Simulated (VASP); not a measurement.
# Si62B (a cell with a defect) in VASP: notebook

Runs on Si62B (a cell with a defect). Level: LDA. Tasks: single point.

Program: VASP 6.6.1. These are calculated values, not measurements. Logs are shortened: lines on timing, memory, paths and dates and some standing lists are left out, and cuts for length are marked.

### Step 1. The cell of the first run

The cell holds a defect, 63 atoms: a = 10.860 Å, b = 10.860 Å, c = 10.860 Å, α = 90.00°, β = 90.00°, γ = 90.00°.

### Step 2. Single point, LDA, collinear spin, zero start

The input, INCAR:

```
ALGO = Normal
EDIFF = 1E-6
ENCUT = 520
ISIF = 2
ISMEAR = -1
ISPIN = 2
LASPH = T
LCHARG = F
LORBIT = 11
LREAL = Auto
LWAVE = F
MAGMOM = 0 0 0 0 0 0 0 0 0 0 0 0 0 0 0 0 0 0 0 0 0 0 0 0 0 0 0 0 0 0 0 0 0 0 0 0 0 0 0 0 0 0 0 0 0 0 0 0 0 0 0 0 0 0 0 0 0 0 0 0 0 0 0
NBANDS = 166
NELECT = 253.0
NELM = 150
PREC = Accurate
SIGMA = 0.05
```

The input, KPOINTS:

```
k-points
0
Gamma
  1 1 1
```

The input, POSCAR:

```
Si62B
1.0
   10.8600000000      0.0000000000      0.0000000000
    0.0000000000     10.8600000000      0.0000000000
    0.0000000000      0.0000000000     10.8600000000
Si B
62 1
Direct
    0.5025798343      0.0011022099      0.0040109576
    0.6317202578      0.1227903315      0.1310567219
    0.7502277164      0.2501872928      0.0021404236
    0.8775608656      0.3686605893      0.1311700737
    0.7660303867      0.0082242173      0.2600294659
    0.0025915285     -0.0022975138      0.0026003683
    0.1263122468      0.1236290055      0.1260852670
    0.2462824125      0.2495860958     -0.0047571823
    0.3715719153      0.3728453039      0.1244309392
    0.4990871087      0.5012563536      0.0061009208
    0.6273843462      0.6287296501      0.1245882136
    0.7503454880      0.7542337017     -0.0047696133
    0.8766500000      0.8739266114      0.1260285451
    0.2521246777     -0.0002753223      0.2507641805
    0.3769698895      0.1233584715      0.3782616943
    0.4960782689      0.2452412523      0.2470185083
    0.5715966851      0.4284499079      0.3263220994
    0.7548479742      0.5040282689      0.2471532228
    0.8768347145      0.6231731123      0.3782475138
    0.5093842541      0.0078823204      0.5033058011
    0.6380774401      0.1410469613      0.6247482505
    0.8588655617      0.3616982505      0.6245962247
    0.7515023941      0.0056417127      0.7481241252
    0.8769528545      0.1234720994      0.8790449355
   -0.0008430018      0.4976930939      0.0039597606
    0.1259315838      0.6229434622      0.1272125230
    0.2511738490      0.7489917127      0.0004639963
    0.3773022099      0.8742570902      0.1271041436
   -0.0080425414      0.2341650092      0.2600666667
    0.1187123389      0.3698412523      0.3757584715
    0.2480630755      0.4959796501      0.2524651013
    0.3778645488      0.6223627072      0.3732054328
    0.5042065378      0.7522619705      0.2525300184
    0.6304935543      0.8814362799      0.3758348987
   -0.0100744936      0.0103444751      0.4877534070
    0.1209157459      0.1247058932      0.6215510129
    0.2495174954      0.2500211786      0.5007206262
    0.3738854512      0.3727107735      0.6296370166
    0.4969122468      0.5032776243      0.5100183241
    0.6275973297      0.6261494475      0.6296528545
    0.7502740331      0.7506486188      0.5008298343
    0.8756176796      0.8793162063      0.6215563536
    0.2490232965      0.0001224678      0.7471166667
    0.3751402394      0.1217400552      0.8749375691
    0.5024408840      0.2504972376      0.7530422652
    0.6232347145      0.3772359116      0.8799429098
    0.7501129834      0.4978050645      0.7529930018
    0.8784236648      0.6253297422      0.8751772560
    0.0004618785      0.7481609576      0.2508529466
    0.1221949355      0.8780840700      0.3731444751
   -0.0078890424      0.4906333333      0.5033606814
    0.1238434622      0.6233112339      0.6243148250
    0.2485765193      0.7514750460      0.4956551565
    0.3767646409      0.8761784530      0.6243139963
   -0.0052901473      0.2489565378      0.7480957643
    0.1207431860      0.3762201657      0.8718057090
    0.2491680479      0.5007101289      0.7506692449
    0.3768693370      0.6234321363      0.8757384899
    0.4996080110      0.7510061694      0.7505743094
    0.6239281768      0.8797098527      0.8715543278
    0.0001104052      0.7511759669      0.7471671271
    0.1262049724      0.8740298343      0.8741277164
    0.9078368324      0.0923092081      0.3450785451
```

Potentials or basis: VASP PAW LDA potentials, release 64 (Si, B).

Command:

```bash
cat potpaw_LDA.64/Si/POTCAR potpaw_LDA.64/B/POTCAR > POTCAR
mpirun -np 1 vasp_gam > vasp.out
```

OUTCAR:

```text
EDIFF = 1E-6
   ENCUT = 520
   ISIF = 2
   ISMEAR = -1
   ISPIN = 2
   LASPH = T
   LORBIT = 11
   LREAL = Auto
   NELECT = 253.0
   NELM = 150
   PREC = Accurate

 ion  position               nearest neighbor table
   1  0.503  0.001  0.004-  28 2.35  60 2.35  44 2.37   2 2.37
   2  0.632  0.123  0.131-  16 2.35   3 2.35   1 2.37   5 2.37
   3  0.750  0.250  0.002-   2 2.35   4 2.35  46 2.36  24 2.36
   4  0.878  0.369  0.131-  18 2.35   3 2.35  25 2.37  29 2.37
   5  0.766  0.008  0.260-  63 2.01   2 2.37  34 2.38  13 2.38
   6  0.003  0.998  0.003-   7 2.34  13 2.34  24 2.35  62 2.36
   7  0.126  0.124  0.126-   6 2.34  14 2.35   8 2.36  29 2.38
   8  0.246  0.250  0.995-  56 2.36   7 2.36  44 2.36   9 2.37
   9  0.372  0.373  0.124-  10 2.35  31 2.35  16 2.35   8 2.37  17 3.14
  10  0.499  0.501  0.006-  46 2.35  11 2.35   9 2.35  58 2.35
  11  0.627  0.629  0.125-  10 2.35  33 2.35  18 2.35  12 2.37  17 3.15
  12  0.750  0.754  0.995-  60 2.35  13 2.36  48 2.37  11 2.37
  13  0.877  0.874  0.126-   6 2.34  49 2.35  12 2.36   5 2.38
  14  0.252  1.000  0.251-  50 2.35  28 2.35   7 2.35  15 2.36
  15  0.377  0.123  0.378-  16 2.34  20 2.34  14 2.36  37 2.36
  16  0.496  0.245  0.247-  17 2.32  15 2.34   9 2.35   2 2.35
  17  0.572  0.428  0.326-  39 2.30  16 2.32  18 2.32  32 3.02   9 3.14  11 3.15
  18  0.755  0.504  0.247-  17 2.32  19 2.34  11 2.35   4 2.35
  19  0.877  0.623  0.378-  18 2.34  51 2.34  49 2.36  41 2.36
  20  0.509  0.008  0.503-  15 2.34  34 2.35  21 2.41  54 2.42
  21  0.638  0.141  0.625-  23 2.34  45 2.35  20 2.41
  22  0.859  0.362  0.625-  55 2.34  47 2.35  51 2.41
  23  0.752  0.006  0.748-  21 2.34  24 2.35  60 2.36  42 2.36
  24  0.877  0.123  0.879-  55 2.35  23 2.35   6 2.35   3 2.36
  25  0.999  0.498  0.004-  26 2.35  56 2.35  48 2.37   4 2.37
  26  0.126  0.623  0.127-  49 2.35  31 2.35  25 2.35  27 2.37
  27  0.251  0.749  0.000-  58 2.36  62 2.36  28 2.37  26 2.37
  28  0.377  0.874  0.127-  14 2.35  33 2.35   1 2.35  27 2.37
  29  0.992  0.234  0.260-  63 2.02   4 2.37  30 2.38   7 2.38
  30  0.119  0.370  0.376-  51 2.35  37 2.36  31 2.38  29 2.38
  31  0.248  0.496  0.252-  26 2.35   9 2.35  32 2.36  30 2.38
  32  0.378  0.622  0.373-  39 2.36  33 2.36  31 2.36  53 2.39  17 3.02
  33  0.504  0.752  0.253-  28 2.35  11 2.35  32 2.36  34 2.38
  34  0.630  0.881  0.376-  20 2.35  41 2.36  33 2.38   5 2.38
[... 26 lines left out ...]
  61  0.000  0.751  0.747-  52 2.35  48 2.36  62 2.36  42 2.37
  62  0.126  0.874  0.874-   6 2.36  61 2.36  43 2.36  27 2.36
  63  0.908  0.092  0.345-  35 2.00   5 2.01  29 2.02

  LATTYP: Found a simple cubic cell.
 ALAT       =    10.8600000000

  Lattice vectors:

 A1 = (  10.8600000000,   0.0000000000,   0.0000000000)
 A2 = (   0.0000000000,  10.8600000000,   0.0000000000)
 A3 = (   0.0000000000,   0.0000000000,  10.8600000000)

Analysis of symmetry for initial positions (statically):
=====================================================================
 Subroutine PRICEL returns:
 Original cell was already a primitive cell.

 Routine SETGRP: Setting up the symmetry group for a
 simple cubic supercell.

 Subroutine GETGRP returns: Found  1 space group operations
 (whereof  1 operations were pure point group operations)
 out of a pool of 48 trial point group operations.

The static configuration has the point symmetry C_1 .

Analysis of symmetry for dynamics (positions and initial velocities):
=====================================================================
 Subroutine PRICEL returns:
 Original cell was already a primitive cell.

 Routine SETGRP: Setting up the symmetry group for a
 simple cubic supercell.

 Subroutine GETGRP returns: Found  1 space group operations
 (whereof  1 operations were pure point group operations)
 out of a pool of 48 trial point group operations.

The dynamic configuration has the point symmetry C_1 .
[... 203 lines left out ...]
   ISTART =      0    job   : 0-new  1-cont  2-samecut
   ICHARG =      2    charge: 1-file 2-atom 10-const
   ISPIN  =      2    spin polarized calculation?
   LNONCOLLINEAR =      F non collinear calculations
   LSORBIT =      F    spin-orbit coupling
   LASPH  =      T    aspherical Exc in radial PAW
   ENCUT  =  520.0 eV  38.22 Ry    6.18 a.u.  20.19 20.19 20.19*2*pi/ulx,y,z
   NELM   =    150;   NELMIN=  2; NELMDL= -5     # of ELM steps
   EDIFF  = 0.1E-05   stopping-criterion for ELM
   LREAL  =      T    real-space projection
   EDIFFG = 0.1E-04   stopping-criterion for IOM
   NSW    =      0    number of steps for IOM
   IBRION =     -1    ionic relax: 0-MD 1-quasi-New 2-CG
   NFREE  =      0    steps in history (QN), initial steepest desc. (CG)
   ISIF   =      2    stress and relaxation
   ISYM   =      2    0-nonsym 1-usesym 2-fastsym
   POTIM  = 0.5000    time-step for ionic-motion
   TEBEG  =    0.0;   TEEND  =   0.0 temperature during run
   PSTRESS=    0.0 pullay stress
   NELECT =     253.0000    total number of electrons
   NUPDOWN=      -1.0000    fix difference up-down
   EMIN   =  10.00;   EMAX   =-10.00  energy-range for DOS
   EFERMI =   0.00;   METHOD = LEGACY
   ISMEAR =    -1;   SIGMA  =   0.05  broadening in eV -4-tet -1-fermi 0-gaus
   EFERMI_NEDOS =   21; number of points for ismear=-14 and -15
   IALGO  =     38    algorithm
   IMIX   =      4    mixing-type and parameters
     AMIX     =   0.40;   BMIX     =  1.00
     AMIX_MAG =   1.60;   BMIX_MAG =  1.00
  volume/ion in A,a.u.               =      20.33       137.20
  Fermi-wavevector in a.u.,A,eV,Ry     =   0.953422  1.801706 12.367880  0.909014
  Thomas-Fermi vector in A             =   2.082076
   LORBIT       =     11    0 simple, 1 ext, 2 COOP (PROOUT), +10 PAW based schemes
   GGA     = CA    functional components
   LHFCALC =     F    Hartree Fock is set to
   AEXX    =    0.0000 exact exchange contribution
   IVDW    =     0    specifies the selected vdW correction
   LEPSILON=     F    determine dielectric tensor
   LRPA    =     F    only Hartree local field effects (RPA)
 spin polarized calculation
  energy-cutoff  :      520.00
  volume of cell :     1280.82
 maximum number of plane-waves:     17229
 NGX is ok and might be reduce to    84

 number of electron     252.9999999 magnetization       0.0000015

 number of electron     252.9999999 magnetization      -0.0000004

 Free energy of the ion-electron system (eV)
  ---------------------------------------------------
  ext. energy  EPLUGINS =         0.00000000
  ---------------------------------------------------
  free energy    TOTEN  =      -354.74351259 eV

  energy without entropy =     -354.57898051  energy(sigma->0) =     -354.66124655

 E-fermi :   6.0618     XC(G=0):  -9.5316

 val. band max:        5.6588633988   @ k =   0.0000   0.0000   0.0000
 cond. band min:       6.1374967681   @ k =   0.0000   0.0000   0.0000
 fundamental gap:      0.4786333692
 Fermi energy:         6.0617777554

 spin component 1

 k-point     1 :       0.0000    0.0000    0.0000
  band No.  band energies     occupation
      1      -6.3905      1.00000
      2      -5.4391      1.00000
      3      -5.3600      1.00000
      4      -5.3315      1.00000
      5      -5.3074      1.00000
      6      -5.2930      1.00000
[... 130 lines left out ...]
    137       6.6767      0.00000
    138       6.7647      0.00000
 Fermi energy:         6.0617777554

 spin component 2

 k-point     1 :       0.0000    0.0000    0.0000
  band No.  band energies     occupation
      1      -6.3905      1.00000
      2      -5.4391      1.00000
      3      -5.3600      1.00000
      4      -5.3315      1.00000
      5      -5.3074      1.00000
      6      -5.2930      1.00000
[... 130 lines left out ...]
    137       6.6767      0.00000
    138       6.7647      0.00000
 [bands above 138 left out]

------------------------ aborting loop because EDIFF is reached ----------------------------------------

  FORCE on cell =-STRESS in cart. coord.  units (eV):
  Direction    XX          YY          ZZ          XY          YZ          ZX
  --------------------------------------------------------------------------------------
  -------------------------------------------------------------------------------------
  Total        1.4711882      1.4545249      5.8125748     -5.1493080      0.3374996     -0.3226513
  in kB        1.8403030      1.8194590      7.2709249     -6.4412473      0.4221768     -0.4036031
  external PRESSURE =       3.6435623 kB  Pullay stress =       0.0000000 kB

 VOLUME and BASIS-vectors are now :
 -----------------------------------------------------------------------------
  energy-cutoff  :      520.00
  volume of cell :     1280.82
      direct lattice vectors                 reciprocal lattice vectors
    10.860000000  0.000000000  0.000000000     0.092081031  0.000000000  0.000000000
     0.000000000 10.860000000  0.000000000     0.000000000  0.092081031  0.000000000
     0.000000000  0.000000000 10.860000000     0.000000000  0.000000000  0.092081031

 POSITION                                       TOTAL-FORCE (eV/Angst)
 -----------------------------------------------------------------------------------
      5.45802      0.01197      0.04356        -0.002917      0.002919     -0.004996
      6.86048      1.33350      1.42328        -0.007235     -0.000837      0.000291
      8.14747      2.71703      0.02325         0.005531     -0.006505     -0.001345
      9.53031      4.00365      1.42451        -0.005986      0.001950     -0.005820
      8.31909      0.08931      2.82392         0.021201      0.016761      0.008721
      0.02814     10.83505      0.02824         0.004247     -0.005913      0.003644
[... 55 lines left out ...]
      1.37059      9.49196      9.49303        -0.005341      0.006926     -0.004549
      9.85911      1.00248      3.74755         0.001763      0.005806     -0.014735
 -----------------------------------------------------------------------------------
    total drift:                                0.004863      0.006945      0.011630

  FREE ENERGIE OF THE ION-ELECTRON SYSTEM (eV)
  ---------------------------------------------------
  free  energy   TOTEN  =      -354.7435125908 eV

  energy  without entropy=     -354.5789805070  energy(sigma->0) =     -354.66124655

 total charge

# of ion       s       p       d       tot
------------------------------------------
    1        0.751   0.955   0.000   1.706
    2        0.749   0.954   0.000   1.703
    3        0.752   0.968   0.000   1.720
    4        0.749   0.954   0.000   1.703
    5        0.747   0.954   0.000   1.700
    6        0.747   0.971   0.000   1.718
[... 55 lines left out ...]
   62        0.751   0.961   0.000   1.712
   63        0.692   1.093   0.000   1.784
--------------------------------------------------
tot         47.401  60.157   0.000 107.558

 magnetization (x)

# of ion       s       p       d       tot
------------------------------------------
    1        0.000   0.000   0.000   0.000
    2        0.000   0.000   0.000   0.000
    3        0.000   0.000   0.000   0.000
    4        0.000   0.000   0.000   0.000
    5        0.000   0.000   0.000   0.000
    6        0.000   0.000   0.000   0.000
[... 55 lines left out ...]
   62       -0.000  -0.000   0.000  -0.000
   63       -0.000  -0.000   0.000  -0.000
--------------------------------------------------
tot          0.000   0.000   0.000   0.000
```

Run time: 8.7 min. Hardware: 1 thread of Intel Xeon Platinum 8488C (Sapphire Rapids), shared host; peak memory 0.92 GiB.

Results:

```
Free energy                                           : -354.7435 eV
Largest force                                         : 0.028 eV/Å
Net moment                                            : 0.00 μB per cell
Valence electrons inside the program's atomic spheres : Si 1.71, 1.70, 1.72, 1.69, 1.65 (each value once); B 1.78
```

Forces on the atoms (eV/Å):
```
Si  -0.003  0.003 -0.005
Si  -0.007 -0.001  0.000
Si   0.006 -0.007 -0.001
Si  -0.006  0.002 -0.006
Si   0.021  0.017  0.009
Si   0.004 -0.006  0.004
Si   0.002  0.003  0.002
Si  -0.001  0.001 -0.008
Si   0.004  0.007 -0.003
Si  -0.002  0.002 -0.003
Si  -0.011 -0.005 -0.007
Si   0.012 -0.011 -0.001
Si  -0.011  0.001  0.002
Si  -0.005  0.010 -0.006
Si   0.002 -0.009 -0.002
Si  -0.003 -0.004  0.006
Si   0.010 -0.005  0.001
Si   0.006  0.009  0.004
Si   0.008  0.002  0.004
Si   0.006  0.009  0.011
Si   0.001 -0.003  0.003
Si   0.008  0.007 -0.001
Si  -0.001 -0.004 -0.006
Si  -0.009  0.005 -0.003
Si   0.000  0.008  0.009
Si   0.007 -0.006 -0.003
Si   0.000  0.003  0.002
Si   0.003 -0.006  0.002
Si  -0.015 -0.020  0.010
Si   0.006  0.003  0.003
Si   0.003 -0.001  0.004
Si  -0.003  0.001 -0.003
Si   0.005 -0.005  0.003
Si  -0.011 -0.003  0.001
Si  -0.003  0.002  0.000
Si   0.002  0.006  0.002
Si   0.000  0.002  0.000
Si   0.003  0.004  0.002
Si  -0.003  0.002  0.010
Si   0.000  0.004  0.003
Si  -0.003 -0.002 -0.006
Si  -0.007 -0.001  0.004
Si   0.002 -0.011 -0.002
Si  -0.003  0.009  0.004
Si   0.004 -0.004 -0.003
Si   0.000 -0.004  0.002
Si  -0.005 -0.003  0.001
Si  -0.008 -0.002 -0.008
Si  -0.008  0.002 -0.010
Si   0.003 -0.009 -0.005
Si  -0.006 -0.003  0.010
Si  -0.004 -0.007 -0.013
Si   0.001  0.002  0.021
Si   0.005  0.003 -0.015
Si   0.004 -0.003 -0.002
Si  -0.002  0.007 -0.005
Si   0.003 -0.002  0.000
Si   0.001 -0.002 -0.001
Si  -0.003 -0.001  0.000
Si  -0.006 -0.001  0.008
Si   0.010  0.003  0.001
Si  -0.005  0.007 -0.005
B    0.002  0.006 -0.015
```

Caveat: the k points lie up to 0.58 Å⁻¹ apart; the cell carries a net charge on a neutralising background, which shifts energy and pressure; the cell is charged against a uniform background, so pressure and absolute levels hang on convention; no moment was typed at the start, so none could form.

(Part 1 of 2 ends here.)
